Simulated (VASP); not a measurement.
Write the native input for VASP 6.6.1 that does the following.

* Task: relaxation of cell and atoms
* Functional: PBE
* Potentials or basis: VASP PAW PBE potentials, release 64 (Mg, Zr_sv, N)
* Cutoff: 600 eV
* k mesh: 4 × 4 × 4
* Occupations: gaussian, width 0.2 eV
* Spin: no spin polarisation
* Dipole correction: no
* Further INCAR settings: ALGO = Normal; EDIFF = 1e-07; IBRION = 2; EDIFFG = -0.08; NSW = 36; ISIF = 3

The structure of Mg6ZrN lies in POSCAR:

```
Mg6ZrN
1.0
    0.0000000000      3.9923692100      3.9923692100
    3.9923692100      0.0000000000      3.9923692100
    3.9923692100      3.9923692100      0.0000000000
Mg Zr N
6 1 1
Direct
    0.3678725200      0.3678725200      0.3678725200
    0.3678725200      0.3678725200      0.8963824500
    0.3678725200      0.8963824500      0.3678725200
    0.8963824500      0.3678725200      0.3678725200
    0.5000000000      0.5000000000      0.5000000000
    0.0000000000      0.0000000000      0.0000000000
    0.7500000000      0.7500000000      0.7500000000
    0.2500000000      0.2500000000      0.2500000000
```

The cell was generated, and may not be a known phase.

One way to write it, as run:

INCAR

```
PREC     = Accurate       # precision mode
ENCUT    = 600            # plane-wave cutoff, eV
EDIFF    = 1E-7           # SCF threshold, eV
ISMEAR   = 0              # smearing method
SIGMA    = 0.2            # smearing width, eV
LREAL    = False          # projectors in reciprocal space
LASPH    = True           # aspherical terms in the spheres
NELM     = 120            # most SCF steps
ALGO     = Normal         # electronic algorithm
ISIF     = 3              # what is computed and relaxed
LWAVE    = False          # write WAVECAR
LCHARG   = False          # write CHGCAR
GGA      = PE             # functional
IBRION   = 2              # ionic algorithm
NSW      = 36             # ionic steps
EDIFFG   = -0.08          # ionic threshold
GGA_COMPAT= False        
NELMIN   = 4
```

KPOINTS

```
regular mesh
0
Gamma
  4 4 4
```

Potentials or basis: VASP PAW PBE potentials, release 64 (Mg, Zr_sv, N).

Launch:

```bash
$ cat potpaw_PBE.64/Mg/POTCAR potpaw_PBE.64/Zr_sv/POTCAR potpaw_PBE.64/N/POTCAR > POTCAR
$ mpirun -np 1 vasp_std > vasp.out
```

Results of the run:

```
Relaxed volume                        : 31.57 Å³/atom
Relaxed cell                          : a = 7.095 Å, b = 7.095 Å, c = 7.095 Å, α = 60.00°, β = 60.00°, γ = 60.00°
Space group after relaxing (to 0.1 Å) : F-43m (No. 216)
Energy gained by relaxing             : 1513.5 meV/atom
Ionic steps                           : 6
Pressure after relaxing               : 0.1 GPa
Largest force after relaxing          : 0.007 eV/Å
Band gap on the k mesh                : zero (an odd number of electrons rules out a gap without spin polarisation)
```

Caveat: the volume moved by over 15 % at a fixed basis, so the end points are rough.

Run time: 5.5 min on 1 thread of Intel Xeon 8481C, on a shared host, peak memory 0.35 GiB.
